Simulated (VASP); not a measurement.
Input of a VASP 6.6.1 run:

Contents of POSCAR:

```
PtSe2
1.0
    3.7240006046      0.0000000000      0.0000000000
   -1.8620003023      3.2250791273      0.0000000000
    0.0000000000      0.0000000000      5.2138600000
Pt Se
1 2
Direct
    0.0000000000      0.0000000000      0.0000000000
    0.3333333333      0.6666666667      0.2500000000
    0.6666666667      0.3333333333      0.7500000000
```

File INCAR.step1:

```
SYSTEM = PtSe2
ALGO     = Normal         ! electronic algorithm
EDIFF    = 1E-4           ! SCF threshold, eV
ENCUT    = 520            ! plane-wave cutoff, eV
GGA      = PE             ! functional
ISMEAR   = 0              ! smearing method
LASPH    = .TRUE.         ! aspherical terms in the spheres
LCHARG   = .FALSE.        ! write CHGCAR
LREAL    = .FALSE.        ! projectors in reciprocal space
LWAVE    = .TRUE.         ! write WAVECAR
NBANDS   = 18             ! bands
NELM     = 100            ! most SCF steps
PREC     = Accurate       ! precision mode
SIGMA    = 0.15           ! smearing width, eV
```

The input INCAR.step2:

```
SYSTEM = PtSe2
ALGO     = Normal         ! electronic algorithm
EDIFF    = 1E-6           ! SCF threshold, eV
ENCUT    = 520            ! plane-wave cutoff, eV
ISIF     = 2              ! what is computed and relaxed
ISMEAR   = 0              ! smearing method
ISTART   = 1            
LASPH    = .TRUE.         ! aspherical terms in the spheres
LCHARG   = .FALSE.        ! write CHGCAR
LMIXTAU  = .TRUE.       
LREAL    = .FALSE.        ! projectors in reciprocal space
LWAVE    = .FALSE.        ! write WAVECAR
METAGGA  = R2SCAN         ! meta-GGA
NBANDS   = 18             ! bands
NELM     = 100            ! most SCF steps
PREC     = Accurate       ! precision mode
SIGMA    = 0.15           ! smearing width, eV
```

Contents of KPOINTS:

```
k-points
0
G
  12 12 10
  0 0 0
```

Potentials or basis: VASP PAW PBE potentials, release 64 (Pt, Se).

Run with:

```console
$ cat potpaw_PBE.64/Pt/POTCAR potpaw_PBE.64/Se/POTCAR > POTCAR
$ cp INCAR.step1 INCAR
$ mpirun -np 1 vasp_std > vasp.out
$ cp INCAR.step2 INCAR
$ mpirun -np 1 vasp_std > vasp.out
```

(1) What does it give for the largest force?

(2) Predict the band gap on the k mesh.

(3) Predict the pressure.

Results:

(1) 0.056 eV/Å.

(2) zero (bands 11 and 12 overlap by 0.18 eV).

(3) 1.8 GPa.

Caveat: the cell differs from its parent crystal (strain +0.000 along x and y, +0.030 along z); the PAW data sets were made with another functional, which shifts forces and pressure a little; spin-orbit coupling is left out, which moves the levels of the heavy elements.

The r2SCAN single point behind this (3 atoms in its input) took 12 min (wall time) on one MPI rank of virtual AMD Turin. The host was shared, so the time is rough.
